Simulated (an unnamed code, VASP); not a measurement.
**MgS: VASP beside the unnamed code**

```
CELL_PARAMETERS angstrom
0.00000 2.82490 2.78015
2.82490 0.00000 2.78015
2.82490 2.82490 0.00000
ATOMIC_POSITIONS crystal
Mg 0.00000 0.00000 0.00000
S 0.25000 0.25000 0.25000
```

Change from the starting cell: strained cell.

Alike in both runs: functional LDA; k mesh 6 × 6 × 6; occupations gaussian, width 0.02 eV; no spin polarisation.

The unnamed code relaxed the structure, and its values are those at the end. VASP's run is a single point on that final structure, the one shown.

|  | VASP | unnamed code |
| --- | --- | --- |
| version | VASP 6.6.1 | unnamed code |
| potentials or method | VASP PAW LDA potentials, release 64 (Mg, S), cutoff 600 eV | scalar-relativistic, plane waves, PAW |
| valence electrons in the cell | 8 | 16 |

The unnamed code gave:

```
gap on the k mesh at the Fermi level (eV) : 3.27
least direct gap on the mesh (eV)         : 3.27
pressure (GPa)                            : -0.8
```

Task: What did VASP give for the same quantities?

Result: gap on the k mesh at the Fermi level (eV): 3.28; least direct gap on the mesh (eV): 3.28; pressure (GPa): -1.2.

LDA's correlation is that of Perdew and Zunger in VASP and of Perdew and Wang (1992) in the unnamed code. VASP's potentials hold 8 valence electrons a cell and the unnamed code's 16, so a difference there can come from the potentials and not from the codes. The unnamed code's warnings: stress scf threshold loose.

Time and hardware:

|  | VASP | unnamed code |
| --- | --- | --- |
| wall time | not given | 0.81 s |
| run on | 1 core | 4 threads |
| processor | Intel Xeon 8259CL | Arm Neoverse V1 |
| launch command | `mpirun -np 1 vasp_std > vasp.out` | `dft run input.yaml --threads 4 --pin off --max-ram 10240MiB --backend cpu --events-out ev --progress --plain --runs-dir out` |

Each time is that of a single run on a shared host, so it is rough. The unnamed code's time covers its whole relaxation. The unnamed code was a development build.
